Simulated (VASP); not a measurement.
Write the native input for VASP 6.6.1 that does the following.

- Task: single point
- Functional: PBE
- Potentials or basis: VASP PAW PBE potentials, release 64 (Al, N)
- Cutoff: 600 eV
- k mesh: 4 × 4 × 4
- Occupations: gaussian, width 0.2 eV
- Spin: no spin polarisation
- Dipole correction: no
- Further INCAR settings: ALGO = Normal; EDIFF = 1e-06; NBANDS = 22

The structure of Al4N3 lies in POSCAR:

```
Al4N3
1.0
    4.1037997799      0.0000000000      0.0000000000
    0.0000000000      4.1037997799      0.0000000000
    0.0000000000      0.0000000000      4.1037997799
Al N
4 3
Direct
    0.5000000000      0.5000000000      0.5000000000
    0.5000000000      0.0000000000      0.0000000000
    0.0000000000      0.5000000000      0.0000000000
    0.0000000000      0.0000000000      0.5000000000
    0.5000000000      0.5000000000      0.0000000000
    0.0000000000      0.5000000000      0.5000000000
    0.5000000000      0.0000000000      0.5000000000
```

The cell was generated, and may not be a known phase.

These files were run (other wordings do the same):

INCAR

```
PREC = Accurate
ENCUT = 600
EDIFF = 1E-6
ISMEAR = 0
SIGMA = 0.2
LREAL = F
LASPH = T
NELM = 120
ALGO = Normal
ISIF = 2
LWAVE = F
LCHARG = F
GGA = PE
NBANDS = 22
GGA_COMPAT = F
```

KPOINTS

```
Automatic mesh
0
Gamma
  4 4 4
```

Potentials or basis: VASP PAW PBE potentials, release 64 (Al, N).

Command:

```sh
$ cat potpaw_PBE.64/Al/POTCAR potpaw_PBE.64/N/POTCAR > POTCAR
$ mpirun -np 1 vasp_std > vasp.out
```

It gave:

```json
{
  "Pressure": "-0.6 GPa",
  "Band gap on the k mesh": "zero (an odd number of electrons rules out a gap without spin polarisation)"
}
```

Caveat: the k points lie up to 0.38 Å⁻¹ apart, too coarse for converged energies and pressures of a metal; an odd number of electrons without spin polarisation forces a metal; a magnetic or distorted state may lie lower.

It took 20 s on 1 thread of Intel Xeon 8481C, with other jobs on the host, peak memory 0.2 GiB.
